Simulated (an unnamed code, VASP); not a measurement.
## Two plane-wave programs on NiCl

File POSCAR:

```
NiCl
1.0
    3.3105420000      0.0000000000      0.0000000000
    0.0000000000      3.3105420000      0.0000000000
    0.0000000000      0.0000000000      3.3105420000
Ni Cl
1 1
Direct
    0.5000000000      0.5000000000      0.5000000000
    0.0000000000      0.0000000000      0.0000000000
```

File INCAR.step1:

```
SYSTEM = NiCl
  ALGO = Normal
  EDIFF = 1E-5
  EDIFFG = -0.005
  ENCUT = 660
  GGA = PE
  GGA_COMPAT = .FALSE.
  IBRION = 2
  ISIF = 3
  ISMEAR = -1
  LASPH = .TRUE.
  LCHARG = .FALSE.
  LREAL = .FALSE.
  LWAVE = .TRUE.
  NELM = 120
  NELMIN = 4
  NSW = 100
  PREC = Accurate
  SIGMA = 0.1
```

File INCAR.step2:

```
SYSTEM = NiCl
  ALGO = Normal
  EDIFF = 1E-7
  EDIFFG = -0.01
  ENCUT = 660
  GGA_COMPAT = .FALSE.
  IBRION = 2
  ISIF = 3
  ISMEAR = -1
  ISTART = 1
  LASPH = .TRUE.
  LCHARG = .FALSE.
  LMIXTAU = .TRUE.
  LREAL = .FALSE.
  LWAVE = .FALSE.
  METAGGA = R2SCAN
  NELM = 120
  NELMIN = 4
  NSW = 60
  PREC = Accurate
  SIGMA = 0.1
```

KPOINTS

```
k-points
0
G
  5 5 5
  0 0 0
```

Input for the unnamed code:

```yaml
crystal:
  lattice:
    - [3.310542, 0.0, 0.0]
    - [0.0, 3.310542, 0.0]
    - [0.0, 0.0, 3.310542]
  atoms:
    - { symbol: Ni, position: [0.5, 0.5, 0.5] }
    - { symbol: Cl, position: [0.0, 0.0, 0.0] }
  symmetry: { tolerance: 0.0003 }
kpoints:
  mp_grid: { grid: [5, 5, 5], shift: [0, 0, 0] }
magnetization:
  spin_polarized: false
scf:
  occupations: { method: fermi_dirac }
hamiltonian:
  pseudopotentials: { kind: paw }
  xc: r2scan
basis:
  ecutwfc: 500
output:
  forces: true
  stress: true
  eigenvalues: true
  write_density: true
  write_potential: true
  elf: true
  volumetric_format: npy
relax:
  max_steps: 40
  cell: {}
```

Alike in both runs: task relaxation of cell and atoms; functional r2SCAN; k mesh 5 × 5 × 5; no spin polarisation.

|  | VASP | unnamed code |
| --- | --- | --- |
| version | VASP 6.6.1 | unnamed code |
| potentials or method | VASP PAW PBE potentials, release 64 (Ni, Cl) | PAW plane waves |
| plane-wave cutoff (eV) | 660 | 500 |
| occupations | fermi-dirac, width 0.1 eV | fermi-dirac |
| valence electrons in the cell | 17 | 25 |

|  | VASP | unnamed code | unnamed code less VASP |
| --- | --- | --- | --- |
| gap on the k mesh at the Fermi level, each at its own relaxed structure (eV) | none | none | - |
| relaxed volume (Å³/atom) | 14.32 | 14.32 | 0.000 |
| relaxed length of the cell vector where the two differ most in proportion (Å) | 3.060 | 3.060 | 0.0000 |

VASP's potentials were made for PBE, not for r2SCAN. A gap of «none» marks a metal or a gap that the smearing closes. VASP's potentials hold 17 valence electrons a cell and the unnamed code's 25, so a difference there can come from the potentials and not from the codes.

The k mesh is coarse, so the values compare programs but aren't converged. Noted on VASP's run: the volume moved by over 15 %.

Time and hardware:

|  | unnamed code | VASP |
| --- | --- | --- |
| wall time | 14 s | not given |
| run on | 1 thread | 1 core |
| processor | Arm Neoverse V1 | Intel Xeon 8259CL |
| launch command | `dft run input.yaml --threads 1 --pin off --max-ram 2560MiB --backend cpu --events-out ev --progress --plain --runs-dir out` | `mpirun -np 1 vasp_std > vasp.out` |

Each run was timed once on a shared host, so it is rough. The unnamed code's time covers its whole relaxation, of 8 steps. The unnamed code was a development build.
